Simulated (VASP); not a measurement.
Set up this calculation in VASP 6.6.1, as the native input.

```yaml
Task: single point
Functional: PBE
Potentials_or_basis: VASP PAW PBE potentials, release 64 (Ti_sv, B)
Cutoff: 500 eV
k_mesh: 8 × 8 × 6
Occupations: gaussian, width 0.1 eV
Spin: no spin polarisation
Dipole_correction: no
Further_INCAR_settings: ALGO = Normal; EDIFF = 1e-06; NBANDS = 16
```

The structure of TiB2 lies in POSCAR:

```
TiB2
1.0
    3.0156733139      0.0000000000      0.0000000000
   -1.5078366570      2.6116496994      0.0000000000
    0.0000000000      0.0000000000      3.1965093676
Ti B
1 2
Direct
    0.0000000000      0.0000000000      0.0000000000
    0.3333333333      0.6666666667      0.5000000000
    0.6666666667      0.3333333333      0.5000000000
```

The input as run:

INCAR

```
  PREC = Accurate
  ENCUT = 500
  EDIFF = 1E-6
  ISMEAR = 0
  SIGMA = 0.1
  LREAL = F
  LASPH = T
  NELM = 120
  ALGO = Normal
  ISIF = 2
  LWAVE = F
  LCHARG = T
  GGA = PE
  LELF = T
  LVHAR = T
  NBANDS = 16
  GGA_COMPAT = F
```

KPOINTS

```
Automatic mesh
0
Gamma
  8 8 6
```

Potentials or basis: VASP PAW PBE potentials, release 64 (Ti_sv, B).

Command:

```bash
$ cat potpaw_PBE.64/Ti_sv/POTCAR potpaw_PBE.64/B/POTCAR > POTCAR
$ mpirun -np 1 vasp_std > vasp.out
```

It gave:

```json
{
  "Pressure": "5.2 GPa",
  "Band gap on the k mesh": "zero (bands 9 and 10 overlap by 0.38 eV)"
}
```

Caveat: the cell stands under pressure.

It took 11 s on 1 thread of Intel Xeon 8481C (shared host), peak memory 0.14 GiB.
